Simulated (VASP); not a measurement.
Input of a VASP 6.6.1 run:

INCAR

```
SYSTEM = RbTl2N
PREC = Accurate
ENCUT = 600
EDIFF = 1E-7
ISMEAR = 0
SIGMA = 0.15
LREAL = .False.
LASPH = .True.
NELM = 120
ALGO = Normal
ISIF = 3
LWAVE = .False.
LCHARG = .False.
GGA = PE
IBRION = 2
NSW = 36
EDIFFG = -0.08
GGA_COMPAT = .False.
NELMIN = 4
```

KPOINTS

```
Automatic mesh
0
Gamma
  3 3 3
  0 0 0
```

Contents of POSCAR:

```
RbTl2N
1.0
    4.2950885900      0.0000000000      0.0000000000
    0.0000000000      4.2950885900      0.0000000000
    0.0000000000      0.0000000000      6.1888469700
Rb Tl N
1 2 1
Direct
    0.5000000000      0.5000000000      0.5000000000
    0.5000000000      0.5000000000      0.0000000000
    0.0000000000      0.0000000000      0.5000000000
    0.0000000000      0.0000000000      0.0000000000
```

Potentials or basis: VASP PAW PBE potentials, release 64 (Rb_sv, Tl_d, N).

Command:

```sh
$ cat potpaw_PBE.64/Rb_sv/POTCAR potpaw_PBE.64/Tl_d/POTCAR potpaw_PBE.64/N/POTCAR > POTCAR
$ mpirun -np 1 vasp_std > vasp.out
```

(1) Predict the relaxed cell.

(2) What does it give for the band gap on the k mesh?

(3) Predict the space group after relaxing (to 0.1 Å).

Answers

(1) a = 4.612 Å, b = 4.612 Å, c = 6.228 Å, α = 90.00°, β = 90.00°, γ = 90.00°.

(2) 0.21 eV.

(3) P4/mmm (No. 123).

Caveat: the k points lie up to 0.45 Å⁻¹ apart in the final cell; spin-orbit coupling is left out, which moves the levels of the heavy elements.

Run time: the PBE cell relaxation behind this (4 atoms in its input) took 73 s (wall time) on one MPI rank of Intel Xeon 8481C. The host was shared, so the time is rough.
